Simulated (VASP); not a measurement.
# GaN (P3m1) in VASP: single point with PBE

Aim: the single point of GaN with PBE.

All numbers are computed with VASP 6.6.1; they aren't measurements. Logs are shortened: lines on timing, memory, paths and dates and some standing lists are left out, and cuts for length are marked.

## Step 1: The cell of the first run

The structure is trigonal, space group P3m1 (No. 156). Conventional cell: a = 3.018 Å, b = 3.018 Å, c = 15.036 Å, α = 90.00°, β = 90.00°, γ = 120.00°. Ga (site symmetry 3m) has 6 N at 2.13 Å within 2.8 Å. Ga (site symmetry 3m) has 6 N at 2.13 Å within 2.8 Å. Ga (site symmetry 3m) has 6 N at 2.13 Å within 2.8 Å. Ga (site symmetry 3m) has 6 N at 2.13 Å within 2.8 Å. Ga (site symmetry 3m) has 6 N at 2.13 Å within 2.8 Å. Ga (site symmetry 3m) has 6 N at 2.13 to 2.29 Å within 2.8 Å. Within 2.8 Å of N (site symmetry 3m) lie 6 Ga at 2.13 Å. Within 2.8 Å of N (site symmetry 3m) lie 6 Ga at 2.13 Å.

## Step 2: Single point, PBE (the distance across one plane changed)

Input file INCAR:

```
PREC = Accurate
ENCUT = 520
EDIFF = 1E-6
ISMEAR = 0
SIGMA = 0.05
LREAL = F
LASPH = T
NELM = 60
ALGO = Normal
ISIF = 2
LWAVE = F
LCHARG = F
GGA = PE
NBANDS = 66
```

Input file KPOINTS:

```
Automatic mesh
0
Gamma
  13 13 3
```

Input file POSCAR:

```
GaN
1.0
    2.1341311777     -2.1341311777      0.0000000000
    2.1341311777      0.0000000000     -2.1341311777
    8.6808622779      8.6808622779      8.6808622779
Ga N
6 6
Direct
    1.0000000000      0.0000000000      0.3687648374
    0.3333333333      0.3333333333      0.2048693541
    0.6666666667      0.6666666667      0.5326603207
    1.0000000000      1.0000000000      0.8604512873
    0.3333333333      0.3333333333      0.6965558040
    0.6666666667      0.6666666667      0.0409738708
    0.6666666667      0.6666666667      0.2868170958
    0.0000000000      0.0000000000      0.1229216125
    0.3333333333      0.3333333333      0.4507125791
    0.6666666667      0.6666666667      0.7785035456
    1.0000000000      1.0000000000      0.6146080623
    0.3333333333      0.3333333333      0.9423990289
```

Potentials or basis: VASP PAW PBE potentials, release 64 (Ga_d, N).

Command:

```bash
cat potpaw_PBE.64/Ga_d/POTCAR potpaw_PBE.64/N/POTCAR > POTCAR
mpirun -np 1 vasp_std > vasp.out
```

OUTCAR:

```text
PREC = Accurate
   ENCUT = 520
   EDIFF = 1E-6
   ISMEAR = 0
   LREAL = F
   LASPH = T
   NELM = 60
   ISIF = 2
   GGA = PE

 ion  position               nearest neighbor table
   1  0.000  0.000  0.369-   7 2.13   7 2.13   7 2.13   9 2.13   9 2.13   9 2.13
   2  0.333  0.333  0.205-   8 2.13   8 2.13   8 2.13   7 2.13   7 2.13   7 2.13
   3  0.667  0.667  0.533-  11 2.13   9 2.13   9 2.13  11 2.13  11 2.13   9 2.13
   4  0.000  0.000  0.860-  12 2.13  12 2.13  12 2.13  10 2.13  10 2.13  10 2.13
   5  0.333  0.333  0.697-  10 2.13  10 2.13  10 2.13  11 2.13  11 2.13  11 2.13
   6  0.667  0.667  0.041-   8 2.13   8 2.13   8 2.13  12 2.29  12 2.29  12 2.29
   7  0.667  0.667  0.287-   1 2.13   1 2.13   1 2.13   2 2.13   2 2.13   2 2.13
   8  0.000  0.000  0.123-   2 2.13   2 2.13   2 2.13   6 2.13   6 2.13   6 2.13
   9  0.333  0.333  0.451-   3 2.13   3 2.13   3 2.13   1 2.13   1 2.13   1 2.13
  10  0.667  0.667  0.779-   5 2.13   5 2.13   5 2.13   4 2.13   4 2.13   4 2.13
  11  0.000  0.000  0.615-   3 2.13   3 2.13   3 2.13   5 2.13   5 2.13   5 2.13
  12  0.333  0.333  0.942-   4 2.13   4 2.13   4 2.13   6 2.29   6 2.29   6 2.29

  LATTYP: Found a hexagonal cell.
 ALAT       =     3.0181172554
 C/A-ratio  =     4.9818125827

  Lattice vectors:

 A1 = (  -2.1341311777,   0.0000000000,   2.1341311777)
 A2 = (   2.1341311777,  -2.1341311777,   0.0000000000)
 A3 = (   8.6808622779,   8.6808622779,   8.6808622779)

Analysis of symmetry for initial positions (statically):
=====================================================================
 Subroutine PRICEL returns:
 Original cell was already a primitive cell.

 Routine SETGRP: Setting up the symmetry group for a
 hexagonal supercell.

 Subroutine GETGRP returns: Found  6 space group operations
 (whereof  6 operations were pure point group operations)
 out of a pool of 24 trial point group operations.

The static configuration has the point symmetry C_3v.

Analysis of symmetry for dynamics (positions and initial velocities):
=====================================================================
 Subroutine PRICEL returns:
 Original cell was already a primitive cell.

 Routine SETGRP: Setting up the symmetry group for a
 hexagonal supercell.

 Subroutine GETGRP returns: Found  6 space group operations
 (whereof  6 operations were pure point group operations)
 out of a pool of 24 trial point group operations.

The dynamic configuration has the point symmetry C_3v.

 Subroutine INISYM returns: Found  6 space group operations
 (whereof  6 operations are pure point group operations),
 and found     1 'primitive' translations

----------------------------------------------------------------------------------------

                                     Primitive cell

  volume of cell :     118.6114

  direct lattice vectors                    reciprocal lattice vectors
     2.134131178 -2.134131178  0.000000000     0.156191586 -0.312383172  0.156191586
     2.134131178  0.000000000 -2.134131178     0.156191586  0.156191586 -0.312383172
     8.680862278  8.680862278  8.680862278     0.038398643  0.038398643  0.038398643

  length of vectors
     3.018117255  3.018117255 15.035694519     0.382589688  0.382589688  0.066508401

  position of ions in fractional coordinates (direct lattice)
     0.000000000  0.000000000  0.368764837
     0.333333333  0.333333333  0.204869354
     0.666666667  0.666666667  0.532660321
     0.000000000  0.000000000  0.860451287
     0.333333333  0.333333333  0.696555804
     0.666666667  0.666666667  0.040973871
     0.666666667  0.666666667  0.286817096
     0.000000000  0.000000000  0.122921613
     0.333333333  0.333333333  0.450712579
     0.666666667  0.666666667  0.778503546
     0.000000000  0.000000000  0.614608062
     0.333333333  0.333333333  0.942399029

  ion indices of the primitive-cell ions
   primitive index   ion index
                 1           1
                 2           2
                 3           3
                 4           4
                 5           5
                 6           6
                 7           7
                 8           8
                 9           9
                10          10
                11          11
                12          12

----------------------------------------------------------------------------------------

 KPOINTS: Automatic mesh

Automatic generation of k-mesh.
 Grid dimensions read from file:
 generate k-points for:   13   13    3

 Generating k-lattice:

  Cartesian coordinates                     Fractional coordinates (reciprocal lattice)
     0.012014737 -0.024029475  0.012014737     0.076923077  0.000000000  0.000000000
     0.012014737  0.012014737 -0.024029475     0.000000000  0.076923077  0.000000000
     0.012799548  0.012799548  0.012799548     0.000000000  0.000000000  0.333333333

  Length of vectors
     0.029429976  0.029429976  0.022169467

  Shift w.r.t. Gamma in fractional coordinates (k-lattice)
     0.000000000  0.000000000  0.000000000

 Subroutine IBZKPT returns following result:
 ===========================================

 Found     56 irreducible k-points:

 Following reciprocal coordinates:
            Coordinates               Weight
  0.000000  0.000000  0.000000      1.000000
  0.076923  0.000000  0.000000      6.000000
  0.153846  0.000000  0.000000      6.000000
  0.230769  0.000000  0.000000      6.000000
  0.307692  0.000000  0.000000      6.000000
  0.384615  0.000000  0.000000      6.000000
[... 16 lines left out ...]
  0.076923  0.000000  0.333333      6.000000
  0.076923  0.076923  0.333333      6.000000
 [... further k-points ...]
   k-points           NKPTS =     56   k-points in BZ     NKDIM =     56   number of bands    NBANDS=     66
   number of dos      NEDOS =    301   number of ions     NIONS =     12
   total plane-waves  NPLWV =  64512
   dimension x,y,z NGX =    24 NGY =   24 NGZ =  112
   dimension x,y,z NGXF=    48 NGYF=   48 NGZF=  224
   ions per type =               6   6
   NGX,Y,Z   is equivalent  to a cutoff of  13.22, 13.22, 12.38 a.u.
   NGXF,Y,Z  is equivalent  to a cutoff of  26.44, 26.44, 24.77 a.u.
 SYSTEM =  unknown system
   PREC   = accura    normal or accurate (medium, high low for compatibility)
   ISTART =      0    job   : 0-new  1-cont  2-samecut
   ICHARG =      2    charge: 1-file 2-atom 10-const
   ISPIN  =      1    spin polarized calculation?
   LNONCOLLINEAR =      F non collinear calculations
   LSORBIT =      F    spin-orbit coupling
   LASPH  =      T    aspherical Exc in radial PAW
   ENCUT  =  520.0 eV  38.22 Ry    6.18 a.u.   5.61  5.61 27.96*2*pi/ulx,y,z
   NELM   =     60;   NELMIN=  2; NELMDL= -5     # of ELM steps
   EDIFF  = 0.1E-05   stopping-criterion for ELM
   LREAL  =      F    real-space projection
   EDIFFG = 0.1E-04   stopping-criterion for IOM
   NSW    =      0    number of steps for IOM
   IBRION =     -1    ionic relax: 0-MD 1-quasi-New 2-CG
   NFREE  =      0    steps in history (QN), initial steepest desc. (CG)
   ISIF   =      2    stress and relaxation
   ISYM   =      2    0-nonsym 1-usesym 2-fastsym
   POTIM  = 0.5000    time-step for ionic-motion
   TEBEG  =    0.0;   TEEND  =   0.0 temperature during run
   PSTRESS=    0.0 pullay stress
   NELECT =     108.0000    total number of electrons
   NUPDOWN=      -1.0000    fix difference up-down
   EMIN   =  10.00;   EMAX   =-10.00  energy-range for DOS
   EFERMI =   0.00;   METHOD = LEGACY
   ISMEAR =     0;   SIGMA  =   0.05  broadening in eV -4-tet -1-fermi 0-gaus
   EFERMI_NEDOS =   21; number of points for ismear=-14 and -15
   IALGO  =     38    algorithm
   IMIX   =      4    mixing-type and parameters
     AMIX     =   0.40;   BMIX     =  1.00
     AMIX_MAG =   1.60;   BMIX_MAG =  1.00
  volume/ion in A,a.u.               =       9.88        66.70
  Fermi-wavevector in a.u.,A,eV,Ry     =   1.586746  2.998514 34.256226  2.517762
  Thomas-Fermi vector in A             =   2.686010
   LORBIT       =      0    0 simple, 1 ext, 2 COOP (PROOUT), +10 PAW based schemes
   GGA     = PE    functional components
   LHFCALC =     F    Hartree Fock is set to
   AEXX    =    0.0000 exact exchange contribution
   IVDW    =     0    specifies the selected vdW correction
   LEPSILON=     F    determine dielectric tensor
   LRPA    =     F    only Hartree local field effects (RPA)
 non-spin polarized calculation
 Gauss-broadening in eV      SIGMA  =   0.05
  energy-cutoff  :      520.00
  volume of cell :      118.61
 maximum number of plane-waves:      3231
   NGX = 11   NGY = 11   NGZ = 55

 number of electron     107.9999991 magnetization

 Free energy of the ion-electron system (eV)
  ---------------------------------------------------
  ext. energy  EPLUGINS =         0.00000000
  ---------------------------------------------------
  free energy    TOTEN  =       -66.91443671 eV

  energy without entropy =      -66.91291698  energy(sigma->0) =      -66.91367684

 E-fermi :   7.8541     XC(G=0): -12.8172

 val. band max:        7.8342867041   @ k =   0.0769   0.0000   0.0000
 cond. band min:       7.8556001720   @ k =   0.4615   0.0000   0.3333
 fundamental gap:      0.0213134679
 Fermi energy:         7.8540776827

 k-point     1 :       0.0000    0.0000    0.0000
  band No.  band energies     occupation
      1      -9.7460      2.00000
      2      -9.2315      2.00000
      3      -8.8727      2.00000
      4      -7.9134      2.00000
      5      -7.5295      2.00000
      6      -7.0959      2.00000
[... 58 lines left out ...]
     65      16.4963      0.00000
     66      17.1729      0.00000

 k-point     2 :       0.0769    0.0000    0.0000
  band No.  band energies     occupation
      1      -9.6504      2.00000
      2      -9.1461      2.00000
      3      -8.7944      2.00000
      4      -7.9259      2.00000
      5      -7.5644      2.00000
      6      -7.1101      2.00000
[... 58 lines left out ...]
     65      16.8706      0.00000
     66      17.2541      0.00000

 k-point     3 :       0.1538    0.0000    0.0000
  band No.  band energies     occupation
      1      -9.3739      2.00000
      2      -8.9053      2.00000
      3      -8.5793      2.00000
      4      -7.9688      2.00000
      5      -7.6396      2.00000
      6      -7.2082      2.00000
[... 1438 lines left out ...]
     65      16.6978      0.00000
     66      17.0107      0.00000

 k-point    24 :       0.0769    0.0769    0.3333
  band No.  band energies     occupation
      1      -9.6386      2.00000
      2      -9.2192      2.00000
      3      -8.6430      2.00000
      4      -8.1298      2.00000
      5      -7.4422      2.00000
      6      -7.1198      2.00000
[... 58 lines left out ...]
     65      16.6551      0.00000
     66      16.9828      0.00000

 [... further k-points ...]

------------------------ aborting loop because EDIFF is reached ----------------------------------------

  FORCE on cell =-STRESS in cart. coord.  units (eV):
  Direction    XX          YY          ZZ          XY          YZ          ZX
  --------------------------------------------------------------------------------------
  -------------------------------------------------------------------------------------
  Total       -1.0955515     -1.0955515     -1.0955515     -1.6091333     -1.6091333     -1.6091333
  in kB      -14.7984770    -14.7984770    -14.7984770    -21.7358321    -21.7358321    -21.7358321
  external PRESSURE =     -14.7984770 kB  Pullay stress =       0.0000000 kB

 VOLUME and BASIS-vectors are now :
 -----------------------------------------------------------------------------
  energy-cutoff  :      520.00
  volume of cell :      118.61
      direct lattice vectors                 reciprocal lattice vectors
     2.134131178 -2.134131178  0.000000000     0.156191586 -0.312383172  0.156191586
     2.134131178  0.000000000 -2.134131178     0.156191586  0.156191586 -0.312383172
     8.680862278  8.680862278  8.680862278     0.038398643  0.038398643  0.038398643

 POSITION                                       TOTAL-FORCE (eV/Angst)
 -----------------------------------------------------------------------------------
      3.20120      3.20120      3.20120         0.168212      0.168212      0.168212
      3.20120      1.06707      1.06707         0.192053      0.192053      0.192053
      7.46946      3.20120      3.20120         0.134823      0.134823      0.134823
      7.46946      7.46946      7.46946         0.628664      0.628664      0.628664
      7.46946      5.33533      5.33533         0.125188      0.125188      0.125188
      3.20120     -1.06707     -1.06707        -1.192136     -1.192136     -1.192136
      5.33533      1.06707      1.06707        -0.185504     -0.185504     -0.185504
      1.06707      1.06707      1.06707        -0.268871     -0.268871     -0.268871
      5.33533      3.20120      3.20120        -0.147973     -0.147973     -0.147973
      9.60359      5.33533      5.33533        -0.110366     -0.110366     -0.110366
      5.33533      5.33533      5.33533        -0.127823     -0.127823     -0.127823
      9.60359      7.46946      7.46946         0.783733      0.783733      0.783733
 -----------------------------------------------------------------------------------
    total drift:                                0.000058      0.000058      0.000058

  FREE ENERGIE OF THE ION-ELECTRON SYSTEM (eV)
  ---------------------------------------------------
  free  energy   TOTEN  =       -66.9144367072 eV

  energy  without entropy=      -66.9129169814  energy(sigma->0) =      -66.91367684
```

It took 18 min on 1 thread of Intel Xeon 8259CL, shared host; peak memory 0.44 GiB.

What came out:

```yaml
Free_energy: -66.9144 eV
Pressure: -1.5 GPa
Largest_force: 2.065 eV/Å
Band_gap_on_the_k_mesh: zero (bands 54 and 55 overlap by 0.17 eV)
```

Forces on the atoms (eV/Å):
```
Ga   0.168  0.168  0.168
Ga   0.192  0.192  0.192
Ga   0.135  0.135  0.135
Ga   0.629  0.629  0.629
Ga   0.125  0.125  0.125
Ga  -1.192 -1.192 -1.192
N   -0.186 -0.186 -0.186
N   -0.269 -0.269 -0.269
N   -0.148 -0.148 -0.148
N   -0.110 -0.110 -0.110
N   -0.128 -0.128 -0.128
N    0.784  0.784  0.784
```

Caveat: the cell differs from its parent crystal (the distance across one plane changed); semilocal functionals underestimate gaps, so a narrow gap can read as zero; forces of over 1 eV/Å act on the atoms, so gaps and moduli don't describe the material at rest.
